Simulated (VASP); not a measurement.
A run of VASP 6.6.1 is set up as follows.

POSCAR

```
Ga4As3P
1.0
    4.0218347799      0.0000000000      0.0000000000
    0.0000000000      8.0402074467      0.0000000000
    0.0000000000      0.0000000000      5.6765831005
P Ga As
1 4 3
Direct
    0.0000000000      0.0000000000     -0.0001010274
    0.5000000000      0.0000000000      0.7630251160
    0.0000000000      0.7572492904      0.2455226569
    0.5000000000      0.5000000000      0.7459070118
    0.0000000000      0.2427507096      0.2455226569
    0.5000000000      0.7539632490      0.4999669796
    0.0000000000      0.5000000000      0.0001896264
    0.5000000000      0.2460367510      0.4999669796
```

File INCAR.step1:

```
PREC = Accurate
ENCUT = 600
ISMEAR = -1
SIGMA = 0.02
LREAL = False
LASPH = True
NELM = 80
GGA = PE
ALGO = Normal
EDIFF = 1E-4
LWAVE = True
LCHARG = False
KPAR = 4
```

The input INCAR.step2:

```
PREC = Accurate
ENCUT = 600
EDIFF = 1E-6
ISMEAR = -1
SIGMA = 0.02
LREAL = False
LASPH = True
NELM = 80
ALGO = Normal
ISIF = 3
LWAVE = False
LCHARG = False
METAGGA = R2SCAN
LMIXTAU = True
IBRION = 2
NSW = 80
EDIFFG = -0.005
ISTART = 1
KPAR = 4
```

KPOINTS

```
Automatic mesh
0
Gamma
  6 4 4
```

Potentials or basis: VASP PAW PBE potentials, release 64 (P, Ga_d, As).

Command:

```console
$ cat potpaw_PBE.64/P/POTCAR potpaw_PBE.64/Ga_d/POTCAR potpaw_PBE.64/As/POTCAR > POTCAR
$ cp INCAR.step1 INCAR
$ mpirun -np 4 vasp_std > vasp.out
$ cp INCAR.step2 INCAR
$ mpirun -np 4 vasp_std > vasp.out
```

Problem. Predict the space group after relaxing (to 0.1 Å).

Solution. Pmm2 (No. 25).

Problem. Predict the relaxed volume.

Solution. 22.08 Å³/atom.

Problem. Estimate the relaxed cell.

Solution. a = 3.970 Å, b = 7.936 Å, c = 5.608 Å, α = 90.00°, β = 90.00°, γ = 90.00°.

Final structure:
```yaml
crystal:
  lattice:
    - [3.96957, 0.00000, 0.00000]
    - [0.00000, 7.93640, 0.00000]
    - [0.00000, 0.00000, 5.60808]
  atoms:
    - { symbol: P, position: [0.00000, 0.00000, 0.99989] }
    - { symbol: Ga, position: [0.50000, 0.00000, 0.76245] }
    - { symbol: Ga, position: [0.00000, 0.75686, 0.24573] }
    - { symbol: Ga, position: [0.50000, 0.50000, 0.74600] }
    - { symbol: Ga, position: [0.00000, 0.24314, 0.24573] }
    - { symbol: As, position: [0.50000, 0.75383, 0.49999] }
    - { symbol: As, position: [0.00000, 0.50000, 0.00021] }
    - { symbol: As, position: [0.50000, 0.24617, 0.49999] }
```

Caveat: the PAW data sets were made with another functional, which shifts forces and pressure a little.

Timing: the r2SCAN cell relaxation behind this (8 atoms in its input) took 21 min on 4 MPI ranks of Intel Xeon Platinum 8259CL (Skylake/Cascade Lake). The host was shared, so the time is rough.
